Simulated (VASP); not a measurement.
# Al2Pt (Fm-3m) in VASP: further runs

Al2Pt is run at these levels: PBE; tasks: single point.

All numbers are computed with VASP 6.6.1; they aren't measurements. Logs are shortened: lines on timing, memory, paths and dates and some standing lists are left out, and cuts for length are marked.

## 1. The cell of the first run

It takes space group Fm-3m (No. 225, cubic). The conventional cell has a = 6.181 Å, b = 6.181 Å, c = 6.181 Å, α = 90.00°, β = 90.00°, γ = 90.00°. Within 3.5 Å of Al (site symmetry -43m) lie 4 Pt at 2.68 Å and 6 Al at 3.09 Å. Pt (site symmetry m-3m) has 8 Al at 2.68 Å within 3.5 Å.

## 2. Single point, PBE (In replaced by Al, lengths x 0.940, strained)

INCAR

```
SYSTEM = Al2Pt
PREC = Accurate
ENCUT = 500
EDIFF = 1E-6
ISMEAR = 0
SIGMA = 0.1
LREAL = .False.
LASPH = .True.
NELM = 120
ALGO = Normal
ISIF = 2
LWAVE = .False.
LCHARG = .True.
GGA = PE
LELF = .True.
LVHAR = .True.
NBANDS = 15
GGA_COMPAT = .False.
```

KPOINTS

```
regular mesh
0
Gamma
  6 6 6
  0 0 0
```

POSCAR

```
Al2Pt
1.0
    0.0000000000      3.0904436776      3.0904436776
    3.0904436776      0.0000000000      3.0904436776
    3.0904436776      3.0904436776      0.0000000000
Al Pt
2 1
Direct
    0.2500000000      0.2500000000      0.2500000000
    0.7500000000      0.7500000000      0.7500000000
    0.0000000000      0.0000000000      0.0000000000
```

Potentials or basis: VASP PAW PBE potentials, release 64 (Al, Pt).

On the command line:

```
$ cat potpaw_PBE.64/Al/POTCAR potpaw_PBE.64/Pt/POTCAR > POTCAR
$ mpirun -np 1 vasp_std > vasp.out
```

OUTCAR:

```text
SYSTEM = Al2Pt
   PREC = Accurate
   ENCUT = 500
   EDIFF = 1E-6
   ISMEAR = 0
   LREAL = .False.
   LASPH = .True.
   NELM = 120
   ISIF = 2
   GGA = PE

 ion  position               nearest neighbor table
   1  0.250  0.250  0.250-   3 2.68   3 2.68   3 2.68   3 2.68   2 3.09   2 3.09   2 3.09   2 3.09
                             2 3.09   2 3.09
   2  0.750  0.750  0.750-   3 2.68   3 2.68   3 2.68   3 2.68   1 3.09   1 3.09   1 3.09   1 3.09
                             1 3.09   1 3.09
   3  0.000  0.000  0.000-   2 2.68   1 2.68   2 2.68   1 2.68   2 2.68   2 2.68   1 2.68   1 2.68

  LATTYP: Found a face centered cubic cell.
 ALAT       =     6.1808873552

  Lattice vectors:

 A1 = (   0.0000000000,   3.0904436776,   3.0904436776)
 A2 = (   3.0904436776,   0.0000000000,   3.0904436776)
 A3 = (   3.0904436776,   3.0904436776,   0.0000000000)

Analysis of symmetry for initial positions (statically):
=====================================================================
 Subroutine PRICEL returns:
 Original cell was already a primitive cell.

 Routine SETGRP: Setting up the symmetry group for a
 face centered cubic supercell.

 Subroutine GETGRP returns: Found 48 space group operations
 (whereof 48 operations were pure point group operations)
 out of a pool of 48 trial point group operations.

The static configuration has the point symmetry O_h .

Analysis of symmetry for dynamics (positions and initial velocities):
=====================================================================
 Subroutine PRICEL returns:
 Original cell was already a primitive cell.

 Routine SETGRP: Setting up the symmetry group for a
 face centered cubic supercell.

 Subroutine GETGRP returns: Found 48 space group operations
 (whereof 48 operations were pure point group operations)
 out of a pool of 48 trial point group operations.

The dynamic configuration has the point symmetry O_h .

 Subroutine INISYM returns: Found 48 space group operations
 (whereof 48 operations are pure point group operations),
 and found     1 'primitive' translations

----------------------------------------------------------------------------------------

                                     Primitive cell

  volume of cell :      59.0327

  direct lattice vectors                    reciprocal lattice vectors
     0.000000000  3.090443678  3.090443678    -0.161789067  0.161789067  0.161789067
     3.090443678  0.000000000  3.090443678     0.161789067 -0.161789067  0.161789067
     3.090443678  3.090443678  0.000000000     0.161789067  0.161789067 -0.161789067

  length of vectors
     4.370547363  4.370547363  4.370547363     0.280226885  0.280226885  0.280226885

  position of ions in fractional coordinates (direct lattice)
     0.250000000  0.250000000  0.250000000
     0.750000000  0.750000000  0.750000000
     0.000000000  0.000000000  0.000000000

  ion indices of the primitive-cell ions
   primitive index   ion index
                 1           1
                 2           2
                 3           3

----------------------------------------------------------------------------------------

 KPOINTS: regular mesh

Automatic generation of k-mesh.
 Grid dimensions read from file:
 generate k-points for:    6    6    6

 Generating k-lattice:

  Cartesian coordinates                     Fractional coordinates (reciprocal lattice)
    -0.026964845  0.026964845  0.026964845     0.166666667  0.000000000  0.000000000
     0.026964845 -0.026964845  0.026964845     0.000000000  0.166666667  0.000000000
     0.026964845  0.026964845 -0.026964845     0.000000000  0.000000000  0.166666667

  Length of vectors
     0.046704481  0.046704481  0.046704481

  Shift w.r.t. Gamma in fractional coordinates (k-lattice)
     0.000000000  0.000000000  0.000000000

 Subroutine IBZKPT returns following result:
 ===========================================

 Found     16 irreducible k-points:

 Following reciprocal coordinates:
            Coordinates               Weight
  0.000000  0.000000  0.000000      1.000000
  0.166667  0.000000  0.000000      8.000000
  0.333333  0.000000  0.000000      8.000000
  0.500000  0.000000  0.000000      4.000000
  0.166667  0.166667  0.000000      6.000000
  0.333333  0.166667  0.000000     24.000000
[... 8 lines left out ...]
 -0.333333  0.333333  0.166667     24.000000
 -0.333333  0.500000  0.166667     12.000000
   k-points           NKPTS =     16   k-points in BZ     NKDIM =     16   number of bands    NBANDS=     15
   number of dos      NEDOS =    301   number of ions     NIONS =      3
   total plane-waves  NPLWV =  32768
   dimension x,y,z NGX =    32 NGY =   32 NGZ =   32
   dimension x,y,z NGXF=    64 NGYF=   64 NGZF=   64
   ions per type =               2   1
   NGX,Y,Z   is equivalent  to a cutoff of  12.17, 12.17, 12.17 a.u.
   NGXF,Y,Z  is equivalent  to a cutoff of  24.34, 24.34, 24.34 a.u.
 SYSTEM =  Al2Pt
   PREC   = accura    normal or accurate (medium, high low for compatibility)
   ISTART =      0    job   : 0-new  1-cont  2-samecut
   ICHARG =      2    charge: 1-file 2-atom 10-const
   ISPIN  =      1    spin polarized calculation?
   LNONCOLLINEAR =      F non collinear calculations
   LSORBIT =      F    spin-orbit coupling
   LASPH  =      T    aspherical Exc in radial PAW
   ENCUT  =  500.0 eV  36.75 Ry    6.06 a.u.   7.97  7.97  7.97*2*pi/ulx,y,z
   NELM   =    120;   NELMIN=  2; NELMDL= -5     # of ELM steps
   EDIFF  = 0.1E-05   stopping-criterion for ELM
   LREAL  =      F    real-space projection
   EDIFFG = 0.1E-04   stopping-criterion for IOM
   NSW    =      0    number of steps for IOM
   IBRION =     -1    ionic relax: 0-MD 1-quasi-New 2-CG
   NFREE  =      0    steps in history (QN), initial steepest desc. (CG)
   ISIF   =      2    stress and relaxation
   ISYM   =      2    0-nonsym 1-usesym 2-fastsym
   POTIM  = 0.5000    time-step for ionic-motion
   TEBEG  =    0.0;   TEEND  =   0.0 temperature during run
   PSTRESS=    0.0 pullay stress
   NELECT =      16.0000    total number of electrons
   NUPDOWN=      -1.0000    fix difference up-down
   EMIN   =  10.00;   EMAX   =-10.00  energy-range for DOS
   EFERMI =   0.00;   METHOD = LEGACY
   ISMEAR =     0;   SIGMA  =   0.10  broadening in eV -4-tet -1-fermi 0-gaus
   EFERMI_NEDOS =   21; number of points for ismear=-14 and -15
   IALGO  =     38    algorithm
   IMIX   =      4    mixing-type and parameters
     AMIX     =   0.40;   BMIX     =  1.00
     AMIX_MAG =   1.60;   BMIX_MAG =  1.00
  volume/ion in A,a.u.               =      19.68       132.79
  Fermi-wavevector in a.u.,A,eV,Ry     =   1.059459  2.002086 15.271894  1.122453
  Thomas-Fermi vector in A             =   2.194805
   LORBIT       =      0    0 simple, 1 ext, 2 COOP (PROOUT), +10 PAW based schemes
   GGA     = PE    functional components
   LHFCALC =     F    Hartree Fock is set to
   AEXX    =    0.0000 exact exchange contribution
   IVDW    =     0    specifies the selected vdW correction
   LEPSILON=     F    determine dielectric tensor
   LRPA    =     F    only Hartree local field effects (RPA)
 non-spin polarized calculation
 Gauss-broadening in eV      SIGMA  =   0.10
  energy-cutoff  :      500.00
  volume of cell :       59.03
 maximum number of plane-waves:      1524
   NGX = 15   NGY = 15   NGZ = 15

 number of electron      15.9999999 magnetization

 Free energy of the ion-electron system (eV)
  ---------------------------------------------------
  ext. energy  EPLUGINS =         0.00000000
  ---------------------------------------------------
  free energy    TOTEN  =       -16.00127896 eV

  energy without entropy =      -15.99675763  energy(sigma->0) =      -15.99901829

 E-fermi :   6.4493     XC(G=0): -10.1256

 val. band max:        6.4215122975   @ k =  -0.3333   0.3333   0.0000
 cond. band min:       6.5507096589   @ k =  -0.1667   0.1667   0.0000
 fundamental gap:      0.1291973614
 Fermi energy:         6.4492612699

 k-point     1 :       0.0000    0.0000    0.0000
  band No.  band energies     occupation
      1      -2.9128      2.00000
      2       2.0183      2.00000
      3       2.0183      2.00000
      4       2.0183      2.00000
      5       3.2216      2.00000
      6       3.2216      2.00000
      7       8.3864      0.00000
      8      10.1203      0.00000
      9      10.1203      0.00000
     10      10.1203      0.00000
     11      11.1004      0.00000
     12      11.1004      0.00000
     13      11.1004      0.00000
     14      12.2943      0.00000
     15      12.2943      0.00000

 k-point     2 :       0.1667    0.0000    0.0000
  band No.  band energies     occupation
      1      -2.5722      2.00000
      2       1.7894      2.00000
      3       2.1206      2.00000
      4       2.1206      2.00000
      5       3.1959      2.00000
      6       3.1959      2.00000
      7       7.0499      0.00000
      8       9.0048      0.00000
      9       9.1549      0.00000
     10       9.1549      0.00000
     11      11.6427      0.00000
     12      11.6427      0.00000
     13      11.6924      0.00000
     14      12.3861      0.00000
     15      12.3861      0.00000
[... 221 lines left out ...]
      3       2.1332      2.00000
      4       2.3293      2.00000
      5       2.8152      2.00000
      6       3.3762      2.00000
      7       3.6872      2.00000
      8       4.7410      2.00000
      9       6.0945      2.00000
     10      10.2897      0.00000
     11      10.9510      0.00000
     12      12.5570      0.00000
     13      13.3332      0.00000
     14      14.1451      0.00000
     15      15.1795      0.00000

 k-point    16 :      -0.3333    0.5000    0.1667
  band No.  band energies     occupation
      1       0.9364      2.00000
      2       0.9525      2.00000
      3       1.2626      2.00000
      4       2.4843      2.00000
      5       3.0957      2.00000
      6       3.4754      2.00000
      7       3.5503      2.00000
      8       4.3942      2.00000
      9       5.5133      2.00000
     10       9.8516      0.00000
     11      10.8644      0.00000
     12      12.3081      0.00000
     13      14.0130      0.00000
     14      15.4756      0.00000
     15      16.9043      0.00000

------------------------ aborting loop because EDIFF is reached ----------------------------------------

  FORCE on cell =-STRESS in cart. coord.  units (eV):
  Direction    XX          YY          ZZ          XY          YZ          ZX
  --------------------------------------------------------------------------------------
  -------------------------------------------------------------------------------------
  Total       -4.3385226     -4.3385226     -4.3385226      0.0000000      0.0000000     -0.0000000
  in kB     -117.7497384   -117.7497384   -117.7497384      0.0000000      0.0000000     -0.0000000
  external PRESSURE =    -117.7497384 kB  Pullay stress =       0.0000000 kB

 VOLUME and BASIS-vectors are now :
 -----------------------------------------------------------------------------
  energy-cutoff  :      500.00
  volume of cell :       59.03
      direct lattice vectors                 reciprocal lattice vectors
     0.000000000  3.090443678  3.090443678    -0.161789067  0.161789067  0.161789067
     3.090443678  0.000000000  3.090443678     0.161789067 -0.161789067  0.161789067
     3.090443678  3.090443678  0.000000000     0.161789067  0.161789067 -0.161789067

 POSITION                                       TOTAL-FORCE (eV/Angst)
 -----------------------------------------------------------------------------------
      1.54522      1.54522      1.54522         0.000000     -0.000000      0.000000
      4.63567      4.63567      4.63567        -0.000000      0.000000     -0.000000
      0.00000      0.00000      0.00000        -0.000000      0.000000     -0.000000
 -----------------------------------------------------------------------------------
    total drift:                                0.000000     -0.000000      0.000000

  FREE ENERGIE OF THE ION-ELECTRON SYSTEM (eV)
  ---------------------------------------------------
  free  energy   TOTEN  =       -16.0012789579 eV

  energy  without entropy=      -15.9967576319  energy(sigma->0) =      -15.99901829
```

Run time: 5.7 s. Hardware: 1 thread of Intel Xeon 6975P-C (Granite Rapids), shared host; peak memory 0.17 GiB.

What came out:

| Item | Value |
| --- | --- |
| Free energy | -16.0013 eV |
| Pressure | -11.8 GPa |
| Band gap on the k mesh | zero (band 8 reaches 10.12 eV, above the bottom of band 9 at 5.06 eV) |

Levels at points of the mesh, in eV from the Fermi level:
```csv
k point,band 6,band 7,band 8,band 9,band 10,band 11
"(0.00, 0.00, 0.00)",-3.23,1.94,3.67,3.67,3.67,4.65
"(0.50, 0.00, 0.00)",-3.06,-3.06,0.98,0.98,3.43,4.15
"(0.50, 0.50, 0.00)",-3.06,-2.84,-1.39,-1.39,2.22,3.15
```

Caveat: the cell differs from its parent crystal (In replaced by Al, lengths x 0.940, strained); spin-orbit coupling is left out, which moves the levels of the heavy elements.

## 3. Single point, PBE (In replaced by Al, lengths x 0.940, strained)

INCAR

```
SYSTEM = Al2Pt
  PREC = Accurate
  ENCUT = 500
  EDIFF = 1E-6
  ISMEAR = 0
  SIGMA = 0.1
  LREAL = .FALSE.
  LASPH = .TRUE.
  NELM = 120
  ALGO = Normal
  ISIF = 2
  LWAVE = .FALSE.
  LCHARG = .FALSE.
  GGA = PE
  NBANDS = 15
  GGA_COMPAT = .FALSE.
```

KPOINTS

```
regular mesh
0
G
  12 12 12
  0 0 0
```

POSCAR

```
Al2Pt
1.0
    0.0000000000      2.9952675120      2.9952675120
    2.9952675120      0.0000000000      2.9952675120
    2.9952675120      2.9952675120      0.0000000000
Al Pt
2 1
Direct
    0.2500000000      0.2500000000      0.2500000000
    0.7500000000      0.7500000000      0.7500000000
    0.0000000000      0.0000000000      0.0000000000
```

Potentials or basis: VASP PAW PBE potentials, release 64 (Al, Pt).

On the command line:

```
$ cat potpaw_PBE.64/Al/POTCAR potpaw_PBE.64/Pt/POTCAR > POTCAR
$ mpirun -np 1 vasp_std > vasp.out
```

Run time: 17 s. Hardware: 1 thread of Intel Xeon 6975P-C (Granite Rapids), shared host; peak memory 0.2 GiB.

Results (log left out):

```
Free energy            : -16.2447 eV
Pressure               : -2.9 GPa
Band gap on the k mesh : zero (band 8 reaches 11.22 eV, above the bottom of band 9 at 5.90 eV)
```

Levels at points of the mesh, in eV from the Fermi level:
| k point | band 4 | band 5 | band 6 | band 7 | band 8 | band 9 | band 10 | band 11 | band 12 | band 13 |
| --- | --- | --- | --- | --- | --- | --- | --- | --- | --- | --- |
| (0.00, 0.00, 0.00) | -4.87 | -3.56 | -3.56 | 2.62 | 3.76 | 3.76 | 3.76 | 5.15 | 5.15 | 5.15 |
| (0.50, 0.00, 0.00) | -4.56 | -3.61 | -3.36 | -3.36 | 0.99 | 0.99 | 3.66 | 4.96 | 4.96 | 4.97 |
| (0.50, 0.50, 0.00) | -3.66 | -3.66 | -3.32 | -3.10 | -1.56 | -1.56 | 2.84 | 3.29 | 8.02 | 10.39 |

Caveat: the cell differs from its parent crystal (In replaced by Al, lengths x 0.940, strained); spin-orbit coupling is left out, which moves the levels of the heavy elements.
